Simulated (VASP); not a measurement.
# HC12 (a cell with a defect) in VASP: notebook, part 2 of 4

VASP 6.6.1.

### 3 Single point, LDA

Input file INCAR:

```
PREC = Accurate
ENCUT = 520
EDIFF = 1E-6
ISMEAR = 0
SIGMA = 0.05
LREAL = F
LASPH = T
NELM = 60
ALGO = Normal
ISIF = 2
LWAVE = F
LCHARG = F
NELECT = 48.0
NBANDS = 36
```

Input file KPOINTS:

```
regular mesh
0
Gamma
  6 6 6
```

Input file POSCAR:

```
HC12
1.0
    1.7657489870     -3.5314979740     -1.7657489870
    3.5314979740     -1.7657489870      1.7657489870
   -1.7657489870     -3.5314979740      1.7657489870
C H
12 1
Direct
    0.2500000000      1.0000000000      0.2500000000
    0.0833333333      0.3333333333      0.7500000000
    0.9166666667      0.6666666667      0.2500000000
    0.7500000000      1.0000000000      0.7500000000
    0.5833333333      0.3333333333      0.2500000000
    0.4166666667      0.6666666667      0.7500000000
    0.9583333333      0.3333333333      0.1250000000
    0.7916666667      0.6666666667      0.6250000000
    0.6250000000      1.0000000000      0.1250000000
    0.4583333333      0.3333333333      0.6250000000
    0.2916666667      0.6666666667      0.1250000000
    0.1250000000      1.0000000000      0.6250000000
    1.3055555556      0.4722222222      0.3333333333
```

Potentials or basis: VASP PAW LDA potentials, release 64 (C, H).

The run is started by

```console
cat potpaw_LDA.64/C/POTCAR potpaw_LDA.64/H/POTCAR > POTCAR
mpirun -np 1 vasp_std > vasp.out
```

OUTCAR:

```text
PREC = Accurate
   ENCUT = 520
   EDIFF = 1E-6
   ISMEAR = 0
   LREAL = F
   LASPH = T
   NELM = 60
   ISIF = 2
   NELECT = 48.0

 ion  position               nearest neighbor table
   1  0.250  0.000  0.250-  11 1.53   9 1.53   7 1.53  12 1.53
   2  0.083  0.333  0.750-  12 1.53   8 1.53  10 1.53   7 1.53
   3  0.917  0.667  0.250-   8 1.53   9 1.53  11 1.53   7 1.53
   4  0.750  0.000  0.750-   8 1.53   9 1.53  10 1.53  12 1.53
   5  0.583  0.333  0.250-  13 1.00   9 1.53  10 1.53  11 1.53   7 1.53
   6  0.417  0.667  0.750-   8 1.53  11 1.53  12 1.53  10 1.53
   7  0.958  0.333  0.125-   1 1.53   2 1.53   5 1.53   3 1.53
   8  0.792  0.667  0.625-   4 1.53   3 1.53   2 1.53   6 1.53
   9  0.625  0.000  0.125-   5 1.53   3 1.53   4 1.53   1 1.53
  10  0.458  0.333  0.625-   2 1.53   4 1.53   5 1.53   6 1.53
  11  0.292  0.667  0.125-  13 1.12   1 1.53   5 1.53   6 1.53   3 1.53
  12  0.125  0.000  0.625-   2 1.53   1 1.53   4 1.53   6 1.53
  13  0.306  0.472  0.333-   5 1.00  11 1.12

  LATTYP: Found a base centered monoclinic cell.
 ALAT       =     4.3251840320
 B/A-ratio  =     1.7320508076
 C/A-ratio  =     1.0000000000
 COS(beta)  =    -0.3333333333

  Lattice vectors:

 A1 = (   1.7657489870,   1.7657489870,   3.5314979740)
 A2 = (  -3.5314979740,   1.7657489870,  -1.7657489870)
 A3 = (  -1.7657489870,  -3.5314979740,   1.7657489870)

Analysis of symmetry for initial positions (statically):
=====================================================================
 Subroutine PRICEL returns:
 Original cell was already a primitive cell.

 Routine SETGRP: Setting up the symmetry group for a
 base centered monoclinic supercell.

 Subroutine GETGRP returns: Found  1 space group operations
 (whereof  1 operations were pure point group operations)
 out of a pool of  4 trial point group operations.

The static configuration has the point symmetry C_1 .

Analysis of symmetry for dynamics (positions and initial velocities):
=====================================================================
 Subroutine PRICEL returns:
 Original cell was already a primitive cell.

 Routine SETGRP: Setting up the symmetry group for a
 base centered monoclinic supercell.

 Subroutine GETGRP returns: Found  1 space group operations
 (whereof  1 operations were pure point group operations)
 out of a pool of  4 trial point group operations.

The dynamic configuration has the point symmetry C_1 .

 Subroutine INISYM returns: Found  1 space group operations
 (whereof  1 operations are pure point group operations),
 and found     1 'primitive' translations

----------------------------------------------------------------------------------------

                                     Primitive cell

  volume of cell :      66.0645

  direct lattice vectors                    reciprocal lattice vectors
     1.765748987 -3.531497974 -1.765748987     0.047194326 -0.141582978 -0.235971630
     3.531497974 -1.765748987  1.765748987     0.188777304  0.000000000  0.188777304
    -1.765748987 -3.531497974  1.765748987    -0.141582978 -0.141582978  0.141582978

  length of vectors
     4.325184032  4.325184032  4.325184032     0.279205398  0.266971424  0.245228911
[... 87 lines left out ...]
   total plane-waves  NPLWV =  32768
   dimension x,y,z NGX =    32 NGY =   32 NGZ =   32
   dimension x,y,z NGXF=    64 NGYF=   64 NGZF=   64
   ions per type =              12   1
   NGX,Y,Z   is equivalent  to a cutoff of  12.30, 12.30, 12.30 a.u.
   NGXF,Y,Z  is equivalent  to a cutoff of  24.60, 24.60, 24.60 a.u.
 SYSTEM =  unknown system
   PREC   = accura    normal or accurate (medium, high low for compatibility)
   ISTART =      0    job   : 0-new  1-cont  2-samecut
   ICHARG =      2    charge: 1-file 2-atom 10-const
   ISPIN  =      1    spin polarized calculation?
   LNONCOLLINEAR =      F non collinear calculations
   LSORBIT =      F    spin-orbit coupling
   LASPH  =      T    aspherical Exc in radial PAW
   ENCUT  =  520.0 eV  38.22 Ry    6.18 a.u.   8.04  8.04  8.04*2*pi/ulx,y,z
   NELM   =     60;   NELMIN=  2; NELMDL= -5     # of ELM steps
   EDIFF  = 0.1E-05   stopping-criterion for ELM
   LREAL  =      F    real-space projection
   EDIFFG = 0.1E-04   stopping-criterion for IOM
   NSW    =      0    number of steps for IOM
   IBRION =     -1    ionic relax: 0-MD 1-quasi-New 2-CG
   NFREE  =      0    steps in history (QN), initial steepest desc. (CG)
   ISIF   =      2    stress and relaxation
   ISYM   =      2    0-nonsym 1-usesym 2-fastsym
   POTIM  = 0.5000    time-step for ionic-motion
   TEBEG  =    0.0;   TEEND  =   0.0 temperature during run
   PSTRESS=    0.0 pullay stress
   NELECT =      48.0000    total number of electrons
   NUPDOWN=      -1.0000    fix difference up-down
   EMIN   =  10.00;   EMAX   =-10.00  energy-range for DOS
   EFERMI =   0.00;   METHOD = LEGACY
   ISMEAR =     0;   SIGMA  =   0.05  broadening in eV -4-tet -1-fermi 0-gaus
   EFERMI_NEDOS =   21; number of points for ismear=-14 and -15
   IALGO  =     38    algorithm
   IMIX   =      4    mixing-type and parameters
     AMIX     =   0.40;   BMIX     =  1.00
     AMIX_MAG =   1.60;   BMIX_MAG =  1.00
  volume/ion in A,a.u.               =       5.08        34.29
  Fermi-wavevector in a.u.,A,eV,Ry     =   1.471745  2.781195 29.470667  2.166033
  Thomas-Fermi vector in A             =   2.586844
   LORBIT       =      0    0 simple, 1 ext, 2 COOP (PROOUT), +10 PAW based schemes
   GGA     = CA    functional components
   LHFCALC =     F    Hartree Fock is set to
   AEXX    =    0.0000 exact exchange contribution
   IVDW    =     0    specifies the selected vdW correction
   LEPSILON=     F    determine dielectric tensor
   LRPA    =     F    only Hartree local field effects (RPA)
 non-spin polarized calculation
 Gauss-broadening in eV      SIGMA  =   0.05
  energy-cutoff  :      520.00
  volume of cell :       66.06
 maximum number of plane-waves:      1807
   NGX = 17   NGY = 17   NGZ = 17

 number of electron      47.9999998 magnetization

 Free energy of the ion-electron system (eV)
  ---------------------------------------------------
  ext. energy  EPLUGINS =         0.00000000
  ---------------------------------------------------
  free energy    TOTEN  =      -131.03774398 eV

  energy without entropy =     -131.03774398  energy(sigma->0) =     -131.03774398

 E-fermi :  10.6485     XC(G=0): -13.6458

 val. band max:       10.3392240971   @ k =   0.0000   0.0000   0.0000
 cond. band min:      13.5521909014   @ k =  -0.3333   0.3333   0.3333
 fundamental gap:      3.2129668042
 Fermi energy:        10.6485168414

 k-point     1 :       0.0000    0.0000    0.0000
  band No.  band energies     occupation
      1     -12.3204      2.00000
      2      -7.1842      2.00000
      3      -5.0257      2.00000
      4      -3.9771      2.00000
      5      -3.6065      2.00000
      6      -3.4335      2.00000
[... 925 lines left out ...]
     35      19.8261      0.00000
     36      20.6548      0.00000

 [... further k-points ...]

------------------------ aborting loop because EDIFF is reached ----------------------------------------

  FORCE on cell =-STRESS in cart. coord.  units (eV):
  Direction    XX          YY          ZZ          XY          YZ          ZX
  --------------------------------------------------------------------------------------
  -------------------------------------------------------------------------------------
  Total       -6.3331591     -6.3919791     -3.8328833      2.0768121      3.5165034     -0.3899918
  in kB     -153.5899632   -155.0164494    -92.9539904     50.3662540     85.2812344     -9.4579707
  external PRESSURE =    -133.8534677 kB  Pullay stress =       0.0000000 kB

 VOLUME and BASIS-vectors are now :
 -----------------------------------------------------------------------------
  energy-cutoff  :      520.00
  volume of cell :       66.06
      direct lattice vectors                 reciprocal lattice vectors
     1.765748987 -3.531497974 -1.765748987     0.047194326 -0.141582978 -0.235971630
     3.531497974 -1.765748987  1.765748987     0.188777304  0.000000000  0.188777304
    -1.765748987 -3.531497974  1.765748987    -0.141582978 -0.141582978  0.141582978

 POSITION                                       TOTAL-FORCE (eV/Angst)
 -----------------------------------------------------------------------------------
      0.00000     -1.76575      0.00000        -0.480253     -0.313111      0.136771
     -0.00000     -3.53150      1.76575        -0.480905      0.216326      0.243991
      3.53150     -5.29725     -0.00000        -0.329126      1.146956      1.160614
      0.00000     -5.29725      0.00000         0.214389      0.127023     -0.270940
      1.76575     -3.53150      0.00000        -0.269865     -4.122585     -8.509599
      1.76575     -5.29725      1.76575         0.021105      0.180106     -0.727029
      2.64862     -4.41437     -0.88287         0.755612     -0.005821     -0.057096
      2.64862     -6.18012      0.88287        -0.279506     -0.166736      0.536314
      0.88287     -2.64862     -0.88287         0.161446      0.474003     -0.432715
      0.88287     -4.41437      0.88287        -1.395234     -1.853129      0.636079
      2.64862     -2.64862      0.88287         5.341284      2.797334      1.201928
     -0.88287     -2.64862      0.88287        -0.244818     -0.204332      0.360640
      1.61860     -3.09006      0.88287        -3.014129      1.723965      5.721042
 -----------------------------------------------------------------------------------
    total drift:                                0.000037      0.000073     -0.000034

  FREE ENERGIE OF THE ION-ELECTRON SYSTEM (eV)
  ---------------------------------------------------
  free  energy   TOTEN  =      -131.0377439773 eV

  energy  without entropy=     -131.0377439773  energy(sigma->0) =     -131.03774398
```

Run time: 84 s. Hardware: 1 thread of Intel Xeon 6975P-C (Granite Rapids), shared host; peak memory 0.27 GiB.

Results:

| Quantity | Value |
| --- | --- |
| Free energy | -131.0377 eV |
| Largest force | 9.459 eV/Å |

Forces in eV/Å, atoms in the order of the input:
```
C   -0.480 -0.313  0.137
C   -0.481  0.216  0.244
C   -0.329  1.147  1.161
C    0.214  0.127 -0.271
C   -0.270 -4.123 -8.510
C    0.021  0.180 -0.727
C    0.756 -0.006 -0.057
C   -0.280 -0.167  0.536
C    0.161  0.474 -0.433
C   -1.395 -1.853  0.636
C    5.341  2.797  1.202
C   -0.245 -0.204  0.361
H   -3.014  1.724  5.721
```

Caveat: the cell carries a net charge on a neutralising background, which shifts energy and pressure; the cell is charged against a uniform background, so pressure and absolute levels hang on convention.

(Part 2 of 4 ends here.)
